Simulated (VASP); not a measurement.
# SbAs in VASP: settings compared

The runs below take SbAs through single point, with PBE+D3(BJ), PBE+D4.

Program: VASP 6.6.1. These are calculated values, not measurements. Logs are shortened: lines on timing, memory, paths and dates and some standing lists are left out, and cuts for length are marked.

## 1. The cell of the first run

The cell holds a slab with vacuum, 2 atoms: a = 3.830 Å, b = 3.830 Å, c = 28.000 Å, α = 90.00°, β = 90.00°, γ = 120.00°.

## 2. Single point, PBE+D3(BJ)

The input, INCAR:

```
SYSTEM = SbAs
PREC = Accurate
ENCUT = 400
EDIFF = 1E-6
ISMEAR = 0
SIGMA = 0.02
LREAL = .FALSE.
LASPH = .TRUE.
NELM = 120
ALGO = Normal
ISIF = 2
LWAVE = .FALSE.
LCHARG = .FALSE.
LDIPOL = .TRUE.
IDIPOL = 3
DIPOL = 0.5 0.5 0.500
GGA = PE
IVDW = 12
NBANDS = 12
GGA_COMPAT = .FALSE.
NELMDL = -8
```

The input, KPOINTS:

```
regular mesh
0
G
  9 9 1
  0 0 0
```

The input, POSCAR:

```
SbAs
1.0
    3.8300000000      0.0000000000      0.0000000000
   -1.9150000000      3.3168772965      0.0000000000
    0.0000000000      0.0000000000     28.0000000000
As Sb
1 1
Direct
    0.3333333333      0.6666666667      0.5290714286
    0.6666666667      0.3333333333      0.4709285714
```

Potentials or basis: VASP PAW PBE potentials, release 64 (As, Sb).

The run is started by

```console
> cat potpaw_PBE.64/As/POTCAR potpaw_PBE.64/Sb/POTCAR > POTCAR
> mpirun -np 1 vasp_std > vasp.out
```

OUTCAR:

```text
SYSTEM = SbAs
   PREC = Accurate
   ENCUT = 400
   EDIFF = 1E-6
   ISMEAR = 0
   LREAL = .FALSE.
   LASPH = .TRUE.
   NELM = 120
   ISIF = 2
   GGA = PE
   IVDW = 12
   NELMDL = -8
 IVDW          = 12

 ion  position               nearest neighbor table
   1  0.333  0.667  0.529-   2 2.75   2 2.75   2 2.75
   2  0.667  0.333  0.471-   1 2.75   1 2.75   1 2.75

  LATTYP: Found a hexagonal cell.
 ALAT       =     3.8300000000
 C/A-ratio  =     7.3107049608

  Lattice vectors:

 A1 = (   3.8300000000,   0.0000000000,   0.0000000000)
 A2 = (  -1.9150000000,   3.3168772965,   0.0000000000)
 A3 = (   0.0000000000,   0.0000000000,  28.0000000000)

Analysis of symmetry for initial positions (statically):
=====================================================================
 Subroutine PRICEL returns:
 Original cell was already a primitive cell.

 Routine SETGRP: Setting up the symmetry group for a
 hexagonal supercell.

 Subroutine GETGRP returns: Found  6 space group operations
 (whereof  6 operations were pure point group operations)
 out of a pool of 24 trial point group operations.

The static configuration has the point symmetry C_3v.

Analysis of symmetry for dynamics (positions and initial velocities):
=====================================================================
 Subroutine PRICEL returns:
 Original cell was already a primitive cell.

 Routine SETGRP: Setting up the symmetry group for a
 hexagonal supercell.

 Subroutine GETGRP returns: Found  6 space group operations
 (whereof  6 operations were pure point group operations)
 out of a pool of 24 trial point group operations.

The dynamic configuration has the point symmetry C_3v.

 Subroutine INISYM returns: Found  6 space group operations
 (whereof  6 operations are pure point group operations),
 and found     1 'primitive' translations

----------------------------------------------------------------------------------------

                                     Primitive cell

  volume of cell :     355.7019

  direct lattice vectors                    reciprocal lattice vectors
     3.830000000  0.000000000  0.000000000     0.261096606  0.150744196  0.000000000
    -1.915000000  3.316877296  0.000000000     0.000000000  0.301488391  0.000000000
     0.000000000  0.000000000 28.000000000     0.000000000  0.000000000  0.035714286

  length of vectors
     3.830000000  3.830000000 28.000000000     0.301488391  0.301488391  0.035714286

  position of ions in fractional coordinates (direct lattice)
     0.333333333  0.666666667  0.529071429
     0.666666667  0.333333333  0.470928571

  ion indices of the primitive-cell ions
   primitive index   ion index
                 1           1
                 2           2

----------------------------------------------------------------------------------------

 KPOINTS: regular mesh

Automatic generation of k-mesh.
 Grid dimensions read from file:
 generate k-points for:    9    9    1

 Generating k-lattice:

  Cartesian coordinates                     Fractional coordinates (reciprocal lattice)
     0.029010734  0.016749355  0.000000000     0.111111111  0.000000000  0.000000000
     0.000000000  0.033498710  0.000000000     0.000000000  0.111111111  0.000000000
     0.000000000  0.000000000  0.035714286     0.000000000  0.000000000  1.000000000

  Length of vectors
     0.033498710  0.033498710  0.035714286

  Shift w.r.t. Gamma in fractional coordinates (k-lattice)
     0.000000000  0.000000000  0.000000000

 Subroutine IBZKPT returns following result:
 ===========================================

 Found     12 irreducible k-points:

 Following reciprocal coordinates:
            Coordinates               Weight
  0.000000  0.000000  0.000000      1.000000
  0.111111 -0.000000  0.000000      6.000000
  0.222222  0.000000  0.000000      6.000000
  0.333333 -0.000000  0.000000      6.000000
  0.444444  0.000000  0.000000      6.000000
  0.111111  0.111111  0.000000      6.000000
  0.222222  0.111111  0.000000     12.000000
  0.333333  0.111111  0.000000     12.000000
  0.444444  0.111111  0.000000      6.000000
  0.222222  0.222222  0.000000      6.000000
  0.333333  0.222222  0.000000     12.000000
  0.333333  0.333333  0.000000      2.000000
   k-points           NKPTS =     12   k-points in BZ     NKDIM =     12   number of bands    NBANDS=     12
   number of dos      NEDOS =    301   number of ions     NIONS =      2
   total plane-waves  NPLWV = 150528
   dimension x,y,z NGX =    28 NGY =   28 NGZ =  192
   dimension x,y,z NGXF=    56 NGYF=   56 NGZF=  384
   ions per type =               1   1
   NGX,Y,Z   is equivalent  to a cutoff of  12.15, 12.15, 11.40 a.u.
   NGXF,Y,Z  is equivalent  to a cutoff of  24.31, 24.31, 22.80 a.u.
 SYSTEM =  SbAs
   PREC   = accura    normal or accurate (medium, high low for compatibility)
   ISTART =      0    job   : 0-new  1-cont  2-samecut
   ICHARG =      2    charge: 1-file 2-atom 10-const
[... 27 lines left out ...]
   AEXX    =    0.0000 exact exchange contribution
   IVDW    =    12    specifies the selected vdW correction
   LEPSILON=     F    determine dielectric tensor
   LRPA    =     F    only Hartree local field effects (RPA)
 non-spin polarized calculation
 Gauss-broadening in eV      SIGMA  =   0.02
  energy-cutoff  :      400.00
  volume of cell :      355.70
 maximum number of plane-waves:      6511
 NGX is ok and might be reduce to    28
   NGX = 13   NGY = 13   NGZ = 91

 number of electron      10.0000000 magnetization

 dipolmoment           0.000000      0.000000     -0.000009 electrons x Angstroem

 number of electron       9.9999999 magnetization

 dipolmoment           0.000000      0.000000      0.026350 electrons x Angstroem

 Free energy of the ion-electron system (eV)
  ---------------------------------------------------
  ext. energy  EPLUGINS =         0.00000000
  ---------------------------------------------------
  free energy    TOTEN  =        -8.65847799 eV

  energy without entropy =       -8.65847799  energy(sigma->0) =       -8.65847799

 E-fermi :  -2.9802     XC(G=0):  -1.9371

 val. band max:       -3.0763336828   @ k =   0.0000   0.0000   0.0000
 cond. band min:      -2.0621018363   @ k =   0.3333  -0.0000   0.0000
 fundamental gap:      1.0142318465
 Fermi energy:        -2.9802300514

 k-point     1 :       0.0000    0.0000    0.0000
  band No.  band energies     occupation
      1     -15.5489      2.00000
      2     -10.4446      2.00000
      3      -4.3196      2.00000
      4      -3.0763      2.00000
      5      -3.0763      2.00000
      6      -1.4277      0.00000
      7      -0.0326      0.00000
      8      -0.0326      0.00000
      9       0.9468      0.00000
     10       1.3857      0.00000
     11       1.6237      0.00000
     12       2.0046      0.00000

 k-point     2 :       0.1111   -0.0000    0.0000
  band No.  band energies     occupation
      1     -15.4065      2.00000
      2     -10.4108      2.00000
      3      -4.2988      2.00000
      4      -4.2061      2.00000
      5      -3.3736      2.00000
      6      -0.9100      0.00000
      7      -0.1748      0.00000
      8       0.1888      0.00000
      9       1.1767      0.00000
     10       1.5722      0.00000
     11       1.7941      0.00000
     12       2.1816      0.00000

 k-point     3 :       0.2222    0.0000    0.0000
  band No.  band energies     occupation
      1     -14.9913      2.00000
      2     -10.4075      2.00000
      3      -5.7681      2.00000
      4      -4.1195      2.00000
      5      -3.9465      2.00000
      6      -1.7076      0.00000
      7       0.3534      0.00000
      8       0.4535      0.00000
      9       1.6093      0.00000
     10       2.0090      0.00000
     11       2.2931      0.00000
     12       2.6507      0.00000
[... 106 lines left out ...]
 k-point    11 :       0.3333    0.2222    0.0000
  band No.  band energies     occupation
      1     -13.3879      2.00000
      2     -11.4480      2.00000
      3      -6.7635      2.00000
      4      -5.8222      2.00000
      5      -4.8637      2.00000
      6      -1.6492      0.00000
      7      -0.3476      0.00000
      8       0.5497      0.00000
      9       3.2826      0.00000
     10       3.9306      0.00000
     11       4.2062      0.00000
     12       4.6554      0.00000

 k-point    12 :       0.3333    0.3333    0.0000
  band No.  band energies     occupation
      1     -13.0950      2.00000
      2     -11.6708      2.00000
      3      -7.0533      2.00000
      4      -5.5405      2.00000
      5      -5.1727      2.00000
      6      -2.0140      0.00000
      7      -0.0694      0.00000
      8       0.6212      0.00000
      9       3.7480      0.00000
     10       4.6998      0.00000
     11       4.7535      0.00000
     12       5.1488      0.00000

------------------------ aborting loop because EDIFF is reached ----------------------------------------

 vacuum level on the upper side and lower side of the slab       (xc-potential included)         0.175        -0.193

 Edisp (eV)   -0.44448

 E8    (eV) :    -0.2124

  FORCE on cell =-STRESS in cart. coord.  units (eV):
  Direction    XX          YY          ZZ          XY          YZ          ZX
  --------------------------------------------------------------------------------------
  -------------------------------------------------------------------------------------
  Total      -0.67988    -0.67988    -1.72764     0.00000     0.00000     0.00000
  in kB      -3.06238    -3.06238    -7.78176     0.00000     0.00000     0.00000
  external pressure =       -4.64 kB  Pullay stress =        0.00 kB

 VOLUME and BASIS-vectors are now :
 -----------------------------------------------------------------------------
  energy-cutoff  :      400.00
  volume of cell :      355.70
      direct lattice vectors                 reciprocal lattice vectors
     3.830000000  0.000000000  0.000000000     0.261096606  0.150744196  0.000000000
    -1.915000000  3.316877296  0.000000000     0.000000000  0.301488391  0.000000000
     0.000000000  0.000000000 28.000000000     0.000000000  0.000000000  0.035714286

 POSITION                                       TOTAL-FORCE (eV/Angst)
 -----------------------------------------------------------------------------------
     -0.00000      2.21125     14.81400         0.000000     -0.000000     -1.057412
      1.91500      1.10563     13.18600        -0.000000      0.000000      1.057412
 -----------------------------------------------------------------------------------
    total drift:                                0.000000     -0.000000     -0.000218

  FREE ENERGIE OF THE ION-ELECTRON SYSTEM (eV)
  ---------------------------------------------------
  free  energy   TOTEN  =        -9.1029532555 eV

  energy  without entropy=       -9.1029532555  energy(sigma->0) =       -9.10295326

 vacuum level on the upper side and lower side of the slab         1.715         1.340
```

Wall time 38 s (1 thread of Intel Xeon 6975P-C (Granite Rapids), shared host); peak memory 0.38 GiB.

What came out:

| Quantity | Value |
| --- | --- |
| Free energy | -9.1030 eV |
| Largest force | 1.057 eV/Å |
| Band gap on the k mesh | 1.01 eV (least direct gap 1.65 eV) |
| Dispersion energy per atom | -0.222 eV |

Forces in eV/Å, atoms in the order of the input:
```
As   0.000  0.000 -1.057
Sb   0.000  0.000  1.057
```

Levels at points of the mesh, in eV from the valence-band top:
```
           k point  band 3  band 4  band 5  band 6  band 7  band 8
(0.00, 0.00, 0.00)   -1.24    0.00    0.00    1.65    3.04    3.04
```

Caveat: spin-orbit coupling is left out, which moves the levels of the heavy elements.

## 3. Single point, PBE+D3(BJ)

INCAR is that of step 2.

The input, KPOINTS:

```
Automatic mesh
0
G
  9 9 1
  0 0 0
```

The input, POSCAR:

```
SbAs
1.0
    3.8300000000      0.0000000000      0.0000000000
   -1.9150000000      3.3168772965      0.0000000000
    0.0000000000      0.0000000000     28.0000000000
As Sb
1 1
Direct
    0.3333333333      0.6666666667      0.5406964286
    0.6666666667      0.3333333333      0.4593035714
```

Potentials or basis: VASP PAW PBE potentials, release 64 (As, Sb).

The run is started by

```console
> cat potpaw_PBE.64/As/POTCAR potpaw_PBE.64/Sb/POTCAR > POTCAR
> mpirun -np 1 vasp_std > vasp.out
```

It took 36 s on 1 thread of Intel Xeon 6975P-C (Granite Rapids), shared host; peak memory 0.38 GiB.

It converged, with:

| Property | Result |
| --- | --- |
| Free energy | -7.4159 eV |
| Largest force | 2.820 eV/Å |
| Band gap on the k mesh | zero (bands 5 and 6 overlap by 1.36 eV) |
| Dispersion energy per atom | -0.222 eV |

Forces in eV/Å, atoms in the order of the input:
```
As   0.000  0.000 -2.820
Sb   0.000  0.000  2.820
```

Levels at points of the mesh, in eV from the Fermi level:
| k point | band 2 | band 3 | band 4 | band 5 | band 6 | band 7 | band 8 | band 9 |
| --- | --- | --- | --- | --- | --- | --- | --- | --- |
| (0.00, 0.00, 0.00) | -8.87 | -2.40 | 0.97 | 0.97 | 1.12 | 2.64 | 2.64 | 3.59 |

Caveat: spin-orbit coupling is left out, which moves the levels of the heavy elements.

## 4. Single point, PBE+D4

The input, INCAR:

```
SYSTEM = SbAs
PREC = Accurate
ENCUT = 400
EDIFF = 1E-6
ISMEAR = 0
SIGMA = 0.02
LREAL = .False.
LASPH = .True.
NELM = 120
ALGO = Normal
ISIF = 2
LWAVE = .False.
LCHARG = .False.
LDIPOL = .True.
IDIPOL = 3
DIPOL = 0.5 0.5 0.500
GGA = PE
IVDW = 13
NBANDS = 12
GGA_COMPAT = .False.
NELMDL = -8
```

The input, KPOINTS:

```
Automatic mesh
0
Gamma
  9 9 1
  0 0 0
```

The input, POSCAR:

```
SbAs
1.0
    3.8300000000      0.0000000000      0.0000000000
   -1.9150000000      3.3168772965      0.0000000000
    0.0000000000      0.0000000000     28.0000000000
As Sb
1 1
Direct
    0.3333333333      0.6666666667      0.5290714286
    0.6666666667      0.3333333333      0.4709285714
```

The run is started by

```console
> cat potpaw_PBE.64/As/POTCAR potpaw_PBE.64/Sb/POTCAR > POTCAR
> mpirun -np 1 vasp_std > vasp.out
```

Wall time 38 s (1 thread of Intel Xeon 6975P-C (Granite Rapids), shared host); peak memory 0.38 GiB.

Results (log left out):

* Free energy: -9.1749 eV
* Largest force: 1.072 eV/Å
* Band gap on the k mesh: 1.01 eV (least direct gap 1.65 eV)
* Dispersion energy per atom: -0.258 eV

Forces on the atoms (eV/Å):
```
As   0.000  0.000 -1.072
Sb   0.000  0.000  1.072
```

Levels at points of the mesh, in eV from the valence-band top:
```csv
k point,band 2,band 3,band 4,band 5,band 6,band 7,band 8,band 9
"(0.00, 0.00, 0.00)",-7.37,-1.24,0.00,0.00,1.65,3.04,3.04,4.02
```

Caveat: spin-orbit coupling is left out, which moves the levels of the heavy elements.

## 5. Single point, PBE+D3(BJ)

This run uses another cell than the first one.

The input, INCAR:

```
SYSTEM = SbAs
ALGO     = Normal         ! electronic algorithm
DIPOL    = 0.5 0.5 0.500
EDIFF    = 1E-6           ! SCF threshold, eV
ENCUT    = 400            ! plane-wave cutoff, eV
GGA      = PE             ! functional
GGA_COMPAT= .False.      
IDIPOL   = 3            
ISIF     = 2              ! what is computed and relaxed
ISMEAR   = 0              ! smearing method
IVDW     = 12             ! dispersion correction
LASPH    = .True.         ! aspherical terms in the spheres
LCHARG   = .False.        ! write CHGCAR
LDIPOL   = .True.       
LREAL    = .False.        ! projectors in reciprocal space
LWAVE    = .False.        ! write WAVECAR
NBANDS   = 12             ! bands
NELM     = 120            ! most SCF steps
NELMDL   = -8           
PREC     = Accurate       ! precision mode
SIGMA    = 0.02           ! smearing width, eV
```

The input, KPOINTS:

```
k-points
0
Gamma
  9 9 1
  0 0 0
```

The input, POSCAR:

```
SbAs
1.0
    3.8920000000      0.0000000000      0.0000000000
   -1.9460000000      3.3705708715      0.0000000000
    0.0000000000      0.0000000000     28.0000000000
As Sb
1 1
Direct
    0.3333333333      0.6666666667      0.5116250000
    0.6666666667      0.3333333333      0.4883750000
```

The run is started by

```console
> cat potpaw_PBE.64/As/POTCAR potpaw_PBE.64/Sb/POTCAR > POTCAR
> mpirun -np 1 vasp_std > vasp.out
```

Run time: 33 s. Hardware: 1 thread of Intel Xeon 6975P-C (Granite Rapids), shared host; peak memory 0.4 GiB.

The run converged. Its results:

| Quantity | Value |
| --- | --- |
| Free energy | -6.1900 eV |
| Largest force | 4.667 eV/Å |
| Band gap on the k mesh | zero (bands 5 and 6 overlap by 0.79 eV) |
| Dispersion energy per atom | -0.225 eV |

Forces in eV/Å, atoms in the order of the input:
```
As   0.000  0.000  4.667
Sb   0.000  0.000 -4.667
```

Levels at points of the mesh, in eV from the Fermi level:
| k point | band 3 | band 4 | band 5 | band 6 | band 7 | band 8 |
| --- | --- | --- | --- | --- | --- | --- |
| (0.00, 0.00, 0.00) | -3.52 | -3.52 | -1.83 | 0.93 | 1.60 | 1.60 |

Caveat: spin-orbit coupling is left out, which moves the levels of the heavy elements.

## 6. Single point, PBE+D3(BJ)

This run uses another cell than the first one.

The input, INCAR:

```
SYSTEM = SbAs
PREC = Accurate
ENCUT = 400
EDIFF = 1E-6
ISMEAR = 0
SIGMA = 0.02
LREAL = .False.
LASPH = .True.
NELM = 120
ALGO = Normal
ISIF = 2
LWAVE = .False.
LCHARG = .True.
LDIPOL = .True.
IDIPOL = 3
DIPOL = 0.5 0.5 0.500
GGA = PE
IVDW = 12
LELF = .True.
LVHAR = .True.
LVACPOTAV = .True.
NBANDS = 12
GGA_COMPAT = .False.
NELMDL = -8
```

The input, KPOINTS:

```
regular mesh
0
Gamma
  9 9 1
  0 0 0
```

The input, POSCAR:

```
SbAs
1.0
    3.8920000000      0.0000000000      0.0000000000
   -1.9460000000      3.3705708715      0.0000000000
    0.0000000000      0.0000000000     28.0000000000
As Sb
1 1
Direct
    0.3333333333      0.6666666667      0.5232500000
    0.6666666667      0.3333333333      0.4767500000
```

Potentials or basis: VASP PAW PBE potentials, release 64 (As, Sb).

The run is started by

```console
> cat potpaw_PBE.64/As/POTCAR potpaw_PBE.64/Sb/POTCAR > POTCAR
> mpirun -np 1 vasp_std > vasp.out
```

It took 35 s on 1 thread of Intel Xeon 6975P-C (Granite Rapids), shared host; peak memory 0.39 GiB.

The run converged. Its results:

* Free energy: -8.9191 eV
* Largest force: 2.272 eV/Å
* Band gap on the k mesh: 0.89 eV (least direct gap 0.96 eV)
* Dispersion energy per atom: -0.219 eV

Forces on the atoms (eV/Å):
```
As   0.000  0.000  2.272
Sb   0.000  0.000 -2.272
```

Levels at points of the mesh, in eV from the valence-band top:
```csv
k point,band 2,band 3,band 4,band 5,band 6,band 7,band 8,band 9
"(0.00, 0.00, 0.00)",-6.26,-0.88,-0.88,-0.07,0.89,2.95,2.95,4.64
```

Caveat: spin-orbit coupling is left out, which moves the levels of the heavy elements.

## 7. Summary

| level | cell | gap on the mesh (eV) | largest force (eV/Å) |
| --- | --- | --- | --- |
| PBE+D3(BJ) | a = 3.830, b = 3.830, c = 28.000 Å, angles 90.0, 90.0, 120.0°, 2 atoms, atomic positions A | 1.01 | 1.06 |
| PBE+D3(BJ) | a = 3.830, b = 3.830, c = 28.000 Å, angles 90.0, 90.0, 120.0°, 2 atoms, atomic positions B | none | 2.82 |
| PBE+D4 | a = 3.830, b = 3.830, c = 28.000 Å, angles 90.0, 90.0, 120.0°, 2 atoms, atomic positions A | 1.01 | 1.07 |
| PBE+D3(BJ) | a = 3.892, b = 3.892, c = 28.000 Å, angles 90.0, 90.0, 120.0°, 2 atoms, atomic positions C | none | 4.67 |
| PBE+D3(BJ) | a = 3.892, b = 3.892, c = 28.000 Å, angles 90.0, 90.0, 120.0°, 2 atoms, atomic positions D | 0.89 | 2.27 |

Alike in all rows: task single point; potentials or basis VASP PAW PBE potentials, release 64 (As, Sb); no spin polarisation; k mesh 9 × 9 × 1; cutoff (eV) 400; smearing gaussian 0.02 eV.

Caveats: spin-orbit coupling is left out, which moves the levels of the heavy elements.

Absolute energies hang on the potentials; compare differences alone.

The gap in the log of VASP goes by the Fermi energy; the results here count the filled bands.